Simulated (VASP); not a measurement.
# GaN (P6_3mc) in VASP: a series of runs

GaN is run at these levels: PBE; tasks: single point.

All numbers are computed with VASP 6.6.1; they aren't measurements. Logs are shortened: lines on timing, memory, paths and dates and some standing lists are left out, and cuts for length are marked.

### 1 The cell of the first run

Symmetry: P6_3mc, No. 186, hexagonal system. Conventional cell: a = 3.180 Å, b = 3.180 Å, c = 5.166 Å, α = 90.00°, β = 90.00°, γ = 120.00°. Within 2.6 Å of Ga (site symmetry 3m) lie 4 N at 1.94 to 1.95 Å. N (site symmetry 3m) has 4 Ga at 1.94 to 1.95 Å within 2.6 Å.

### 2 Single point, PBE

File INCAR:

```
  PREC = Accurate
  ENCUT = 600
  EDIFF = 1E-6
  ISMEAR = 0
  SIGMA = 0.02
  LREAL = False
  LASPH = True
  NELM = 120
  ALGO = Normal
  ISIF = 2
  LWAVE = False
  LCHARG = True
  GGA = PE
  LELF = True
  LVHAR = True
  NBANDS = 26
  GGA_COMPAT = False
```

File KPOINTS:

```
Automatic mesh
0
Gamma
  12 12 6
```

File POSCAR:

```
GaN
1.0
    3.1800000000      0.0000000000      0.0000000000
   -1.5900000000      2.7539607840      0.0000000000
    0.0000000000      0.0000000000      5.1660000000
Ga N
2 2
Direct
    0.3333333333      0.6666666667     -0.0010579939
    0.6666666667      0.3333333333      0.4989420061
    0.3333333333      0.6666666667      0.3760579939
    0.6666666667      0.3333333333      0.8760579939
```

Potentials or basis: VASP PAW PBE potentials, release 64 (Ga_d, N).

Started as:

```
$ cat potpaw_PBE.64/Ga_d/POTCAR potpaw_PBE.64/N/POTCAR > POTCAR
$ mpirun -np 1 vasp_std > vasp.out
```

OUTCAR:

```text
PREC = Accurate
   ENCUT = 600
   EDIFF = 1E-6
   ISMEAR = 0
   LREAL = False
   LASPH = True
   NELM = 120
   ISIF = 2
   GGA = PE

 ion  position               nearest neighbor table
   1  0.333  0.667  0.999-   4 1.94   4 1.94   4 1.94   3 1.95
   2  0.667  0.333  0.499-   3 1.94   3 1.94   3 1.94   4 1.95
   3  0.333  0.667  0.376-   2 1.94   2 1.94   2 1.94   1 1.95
   4  0.667  0.333  0.876-   1 1.94   1 1.94   1 1.94   2 1.95

  LATTYP: Found a hexagonal cell.
 ALAT       =     3.1800000000
 C/A-ratio  =     1.6245283019

  Lattice vectors:

 A1 = (   3.1800000000,   0.0000000000,   0.0000000000)
 A2 = (  -1.5900000000,   2.7539607840,   0.0000000000)
 A3 = (   0.0000000000,   0.0000000000,   5.1660000000)

Analysis of symmetry for initial positions (statically):
=====================================================================
 Subroutine PRICEL returns:
 Original cell was already a primitive cell.

 Routine SETGRP: Setting up the symmetry group for a
 hexagonal supercell.

 Subroutine GETGRP returns: Found 12 space group operations
 (whereof  6 operations were pure point group operations)
 out of a pool of 24 trial point group operations.

The static configuration has the point symmetry C_3v.
 The point group associated with its full space group is C_6v.

Analysis of symmetry for dynamics (positions and initial velocities):
=====================================================================
 Subroutine PRICEL returns:
 Original cell was already a primitive cell.

 Routine SETGRP: Setting up the symmetry group for a
 hexagonal supercell.

 Subroutine GETGRP returns: Found 12 space group operations
 (whereof  6 operations were pure point group operations)
 out of a pool of 24 trial point group operations.

The dynamic configuration has the point symmetry C_3v.
 The point group associated with its full space group is C_6v.

 Subroutine INISYM returns: Found 12 space group operations
 (whereof  6 operations are pure point group operations),
 and found     1 'primitive' translations

----------------------------------------------------------------------------------------

                                     Primitive cell

  volume of cell :      45.2417

  direct lattice vectors                    reciprocal lattice vectors
     3.180000000  0.000000000  0.000000000     0.314465409  0.181556688  0.000000000
    -1.590000000  2.753960784  0.000000000     0.000000000  0.363113377  0.000000000
     0.000000000  0.000000000  5.166000000     0.000000000  0.000000000  0.193573364

  length of vectors
     3.180000000  3.180000000  5.166000000     0.363113377  0.363113377  0.193573364

  position of ions in fractional coordinates (direct lattice)
     0.333333333  0.666666667  0.998942006
     0.666666667  0.333333333  0.498942006
     0.333333333  0.666666667  0.376057994
     0.666666667  0.333333333  0.876057994

  ion indices of the primitive-cell ions
   primitive index   ion index
                 1           1
                 2           2
                 3           3
                 4           4

----------------------------------------------------------------------------------------

 KPOINTS: Automatic mesh

Automatic generation of k-mesh.
 Grid dimensions read from file:
 generate k-points for:   12   12    6

 Generating k-lattice:

  Cartesian coordinates                     Fractional coordinates (reciprocal lattice)
     0.026205451  0.015129724  0.000000000     0.083333333  0.000000000  0.000000000
     0.000000000  0.030259448  0.000000000     0.000000000  0.083333333  0.000000000
     0.000000000  0.000000000  0.032262227     0.000000000  0.000000000  0.166666667

  Length of vectors
     0.030259448  0.030259448  0.032262227

  Shift w.r.t. Gamma in fractional coordinates (k-lattice)
     0.000000000  0.000000000  0.000000000

 Subroutine IBZKPT returns following result:
 ===========================================

 Found     76 irreducible k-points:

 Following reciprocal coordinates:
            Coordinates               Weight
  0.000000  0.000000  0.000000      1.000000
  0.083333  0.000000  0.000000      6.000000
  0.166667  0.000000  0.000000      6.000000
  0.250000  0.000000  0.000000      6.000000
  0.333333  0.000000  0.000000      6.000000
  0.416667  0.000000  0.000000      6.000000
[... 16 lines left out ...]
  0.250000  0.000000  0.166667     12.000000
  0.333333  0.000000  0.166667     12.000000
 [... further k-points ...]
   k-points           NKPTS =     76   k-points in BZ     NKDIM =     76   number of bands    NBANDS=     26
   number of dos      NEDOS =    301   number of ions     NIONS =      4
   total plane-waves  NPLWV =  32928
   dimension x,y,z NGX =    28 NGY =   28 NGZ =   42
   dimension x,y,z NGXF=    56 NGYF=   56 NGZF=   84
   ions per type =               2   2
   NGX,Y,Z   is equivalent  to a cutoff of  14.64, 14.64, 13.52 a.u.
   NGXF,Y,Z  is equivalent  to a cutoff of  29.28, 29.28, 27.03 a.u.
 SYSTEM =  unknown system
   PREC   = accura    normal or accurate (medium, high low for compatibility)
   ISTART =      0    job   : 0-new  1-cont  2-samecut
   ICHARG =      2    charge: 1-file 2-atom 10-const
   ISPIN  =      1    spin polarized calculation?
   LNONCOLLINEAR =      F non collinear calculations
   LSORBIT =      F    spin-orbit coupling
   LASPH  =      T    aspherical Exc in radial PAW
   ENCUT  =  600.0 eV  44.10 Ry    6.64 a.u.   6.35  6.35 10.32*2*pi/ulx,y,z
   NELM   =    120;   NELMIN=  2; NELMDL= -5     # of ELM steps
   EDIFF  = 0.1E-05   stopping-criterion for ELM
   LREAL  =      F    real-space projection
   EDIFFG = 0.1E-04   stopping-criterion for IOM
   NSW    =      0    number of steps for IOM
   IBRION =     -1    ionic relax: 0-MD 1-quasi-New 2-CG
   NFREE  =      0    steps in history (QN), initial steepest desc. (CG)
   ISIF   =      2    stress and relaxation
   ISYM   =      2    0-nonsym 1-usesym 2-fastsym
   POTIM  = 0.5000    time-step for ionic-motion
   TEBEG  =    0.0;   TEEND  =   0.0 temperature during run
   PSTRESS=    0.0 pullay stress
   NELECT =      36.0000    total number of electrons
   NUPDOWN=      -1.0000    fix difference up-down
   EMIN   =  10.00;   EMAX   =-10.00  energy-range for DOS
   EFERMI =   0.00;   METHOD = LEGACY
   ISMEAR =     0;   SIGMA  =   0.02  broadening in eV -4-tet -1-fermi 0-gaus
   EFERMI_NEDOS =   21; number of points for ismear=-14 and -15
   IALGO  =     38    algorithm
   IMIX   =      4    mixing-type and parameters
     AMIX     =   0.40;   BMIX     =  1.00
     AMIX_MAG =   1.60;   BMIX_MAG =  1.00
  volume/ion in A,a.u.               =      11.31        76.33
  Fermi-wavevector in a.u.,A,eV,Ry     =   1.517036  2.866782 31.312427  2.301398
  Thomas-Fermi vector in A             =   2.626345
   LORBIT       =      0    0 simple, 1 ext, 2 COOP (PROOUT), +10 PAW based schemes
   GGA     = PE    functional components
   LHFCALC =     F    Hartree Fock is set to
   AEXX    =    0.0000 exact exchange contribution
   IVDW    =     0    specifies the selected vdW correction
   LEPSILON=     F    determine dielectric tensor
   LRPA    =     F    only Hartree local field effects (RPA)
 non-spin polarized calculation
 Gauss-broadening in eV      SIGMA  =   0.02
  energy-cutoff  :      600.00
  volume of cell :       45.24
 maximum number of plane-waves:      1530
 NGX is ok and might be reduce to    28

 number of electron      35.9999995 magnetization

 Free energy of the ion-electron system (eV)
  ---------------------------------------------------
  ext. energy  EPLUGINS =         0.00000000
  ---------------------------------------------------
  free energy    TOTEN  =       -24.28950147 eV

  energy without entropy =      -24.28950147  energy(sigma->0) =      -24.28950147

 E-fermi :   5.5456     XC(G=0): -11.7220

 val. band max:        5.4207335665   @ k =   0.0000   0.0000   0.0000
 cond. band min:       7.4073610641   @ k =   0.0000   0.0000   0.0000
 fundamental gap:      1.9866274976
 Fermi energy:         5.5456432018

 k-point     1 :       0.0000    0.0000    0.0000
  band No.  band energies     occupation
      1     -10.6388      2.00000
      2      -9.6844      2.00000
      3      -8.0194      2.00000
      4      -8.0045      2.00000
      5      -8.0045      2.00000
      6      -7.9410      2.00000
[... 18 lines left out ...]
     25      17.1893      0.00000
     26      17.1893      0.00000

 k-point     2 :       0.0833    0.0000    0.0000
  band No.  band energies     occupation
      1     -10.5690      2.00000
      2      -9.6659      2.00000
      3      -8.0134      2.00000
      4      -7.9942      2.00000
      5      -7.9820      2.00000
      6      -7.9332      2.00000
[... 18 lines left out ...]
     25      16.8447      0.00000
     26      17.3468      0.00000

 k-point     3 :       0.1667    0.0000    0.0000
  band No.  band energies     occupation
      1     -10.3786      2.00000
      2      -9.6204      2.00000
      3      -7.9888      2.00000
      4      -7.9690      2.00000
      5      -7.9249      2.00000
      6      -7.8939      2.00000
[... 18 lines left out ...]
     25      16.8856      0.00000
     26      17.7131      0.00000

 k-point     4 :       0.2500    0.0000    0.0000
  band No.  band energies     occupation
      1     -10.1249      2.00000
      2      -9.5700      2.00000
      3      -7.9632      2.00000
      4      -7.9440      2.00000
      5      -7.8780      2.00000
      6      -7.8361      2.00000
[... 18 lines left out ...]
     25      16.9074      0.00000
     26      18.2058      0.00000
[... 496 lines left out ...]
      1     -10.3065      2.00000
      2      -9.6433      2.00000
      3      -7.9852      2.00000
      4      -7.9656      2.00000
      5      -7.9268      2.00000
      6      -7.8957      2.00000
[... 18 lines left out ...]
     25      16.4719      0.00000
     26      17.4999      0.00000

 k-point    23 :       0.2500    0.0000    0.1667
  band No.  band energies     occupation
      1     -10.0665      2.00000
      2      -9.5837      2.00000
      3      -7.9638      2.00000
      4      -7.9374      2.00000
      5      -7.8918      2.00000
      6      -7.8438      2.00000
[... 18 lines left out ...]
     25      16.5862      0.00000
     26      18.0301      0.00000

 k-point    24 :       0.3333    0.0000    0.1667
  band No.  band energies     occupation
      1      -9.8505      2.00000
      2      -9.5390      2.00000
      3      -7.9553      2.00000
      4      -7.9211      2.00000
      5      -7.8636      2.00000
      6      -7.7939      2.00000
[... 18 lines left out ...]
     25      16.8216      0.00000
     26      18.6338      0.00000

 [... further k-points ...]
[... 5 lines left out ...]
  --------------------------------------------------------------------------------------
  -------------------------------------------------------------------------------------
  Total        1.9489027      1.9489027      2.1924657      0.0000000      0.0000000      0.0000000
  in kB       69.0178571     69.0178571     77.6433247      0.0000000      0.0000000      0.0000000
  external PRESSURE =      71.8930129 kB  Pullay stress =       0.0000000 kB

 VOLUME and BASIS-vectors are now :
 -----------------------------------------------------------------------------
  energy-cutoff  :      600.00
  volume of cell :       45.24
      direct lattice vectors                 reciprocal lattice vectors
     3.180000000  0.000000000  0.000000000     0.314465409  0.181556688  0.000000000
    -1.590000000  2.753960784  0.000000000     0.000000000  0.363113377  0.000000000
     0.000000000  0.000000000  5.166000000     0.000000000  0.000000000  0.193573364

 POSITION                                       TOTAL-FORCE (eV/Angst)
 -----------------------------------------------------------------------------------
     -0.00000      1.83597      5.16053        -0.000000      0.000000      0.000389
      1.59000      0.91799      2.57753         0.000000     -0.000000      0.000389
     -0.00000      1.83597      1.94272        -0.000000      0.000000     -0.000389
      1.59000      0.91799      4.52572         0.000000     -0.000000     -0.000389
 -----------------------------------------------------------------------------------
    total drift:                               -0.000000     -0.000000     -0.000336

  FREE ENERGIE OF THE ION-ELECTRON SYSTEM (eV)
  ---------------------------------------------------
  free  energy   TOTEN  =       -24.2895014720 eV

  energy  without entropy=      -24.2895014720  energy(sigma->0) =      -24.28950147
```

Run time: 97 s. Hardware: 1 thread of Intel Xeon 8481C, shared host; peak memory 0.23 GiB.

Results:

```yaml
Free_energy: -24.2895 eV
Pressure: 7.2 GPa
Band_gap_on_the_k_mesh: 1.99 eV
```

Levels at points of the mesh, in eV from the valence-band top:
```csv
k point,band 15,band 16,band 17,band 18,band 19,band 20,band 21,band 22
"(0.00, 0.00, 0.00)",-1.05,-0.03,0.00,0.00,1.99,4.29,9.28,9.93
"(0.50, 0.00, 0.00)",-4.23,-2.78,-2.22,-1.01,5.08,5.63,6.10,8.68
"(0.00, 0.00, 0.50)",-0.54,-0.54,-0.54,-0.54,4.31,4.31,8.54,8.54
"(0.50, 0.00, 0.50)",-1.97,-1.97,-1.89,-1.89,4.45,4.45,7.83,7.83
```

Caveat: the cell stands under pressure. Expect the measured gap to be larger: semilocal functionals such as PBE lack the derivative discontinuity.

### 3 Single point, PBE

File INCAR:

```
SYSTEM = GaN
  PREC = Accurate
  ENCUT = 600
  EDIFF = 1E-6
  ISMEAR = 0
  SIGMA = 0.02
  LREAL = .FALSE.
  LASPH = .TRUE.
  NELM = 120
  ALGO = Normal
  ISIF = 2
  LWAVE = .FALSE.
  LCHARG = .FALSE.
  GGA = PE
  NBANDS = 26
  GGA_COMPAT = .FALSE.
```

File KPOINTS:

```
Automatic mesh
0
G
  12 12 6
  0 0 0
```

POSCAR is that of step 2.

Potentials or basis: VASP PAW PBE potentials, release 64 (Ga_d, N).

Started as:

```
$ cat potpaw_PBE.64/Ga_d/POTCAR potpaw_PBE.64/N/POTCAR > POTCAR
$ mpirun -np 1 vasp_std > vasp.out
```

Wall time 84 s (1 thread of Intel Xeon 8481C, shared host); peak memory 0.23 GiB.

Results (log left out):

* Free energy: -24.2895 eV
* Pressure: 7.2 GPa
* Band gap on the k mesh: 1.99 eV

Stress tensor (GPa, compression positive):
```
6.90 0.00 0.00
0.00 6.90 0.00
0.00 0.00 7.76
```

Levels at points of the mesh, in eV from the valence-band top:
| k point | band 16 | band 17 | band 18 | band 19 | band 20 | band 21 |
| --- | --- | --- | --- | --- | --- | --- |
| (0.00, 0.00, 0.00) | -0.03 | 0.00 | 0.00 | 1.99 | 4.29 | 9.28 |
| (0.50, 0.00, 0.00) | -2.78 | -2.22 | -1.01 | 5.08 | 5.63 | 6.10 |
| (0.00, 0.00, 0.50) | -0.54 | -0.54 | -0.54 | 4.31 | 4.31 | 8.54 |
| (0.50, 0.00, 0.50) | -1.97 | -1.89 | -1.89 | 4.45 | 4.45 | 7.83 |

Caveat: the cell stands under pressure. A hybrid or GW would open this gap; PBE tends to underestimate it.
